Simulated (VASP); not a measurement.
A run of VASP 6.6.1:

The input INCAR:

```
PREC     = Accurate       # precision mode
ENCUT    = 500            # plane-wave cutoff, eV
EDIFF    = 1E-6           # SCF threshold, eV
ISMEAR   = -1             # smearing method
SIGMA    = 0.15           # smearing width, eV
LREAL    = False          # projectors in reciprocal space
LASPH    = True           # aspherical terms in the spheres
NELM     = 120            # most SCF steps
ALGO     = Normal         # electronic algorithm
ISIF     = 2              # what is computed and relaxed
LWAVE    = False          # write WAVECAR
LCHARG   = True           # write CHGCAR
GGA      = CA             # functional
LELF     = True           # ELF
LVHAR    = True         
NBANDS   = 18             # bands
GGA_COMPAT= False
```

Contents of KPOINTS:

```
Automatic mesh
0
Gamma
  18 18 18
```

POSCAR

```
Si2Mo
1.0
   -1.5869208596      1.5869208596      3.8907428657
    1.5869208596     -1.5869208596      3.8907428657
    1.5869208596      1.5869208596     -3.8907428657
Si Mo
2 1
Direct
    0.3351421641      0.3351421641      0.0000000000
    0.6648578359      0.6648578359      0.0000000000
    0.0000000000      0.0000000000      0.0000000000
```

Potentials or basis: VASP PAW LDA potentials, release 64 (Si, Mo_sv).

The run is started by

```bash
$ cat potpaw_LDA.64/Si/POTCAR potpaw_LDA.64/Mo_sv/POTCAR > POTCAR
$ mpirun -np 1 vasp_std > vasp.out
```

Hardware: 1 thread of Intel Xeon 8481C, on a shared host.

**Question.** How long does it take, and how much memory?

**Answer.** It took 6.2 min on 1 thread of Intel Xeon 8481C, with other jobs on the host, peak memory 0.41 GiB. Counts: scf iterations 12, k points 480.
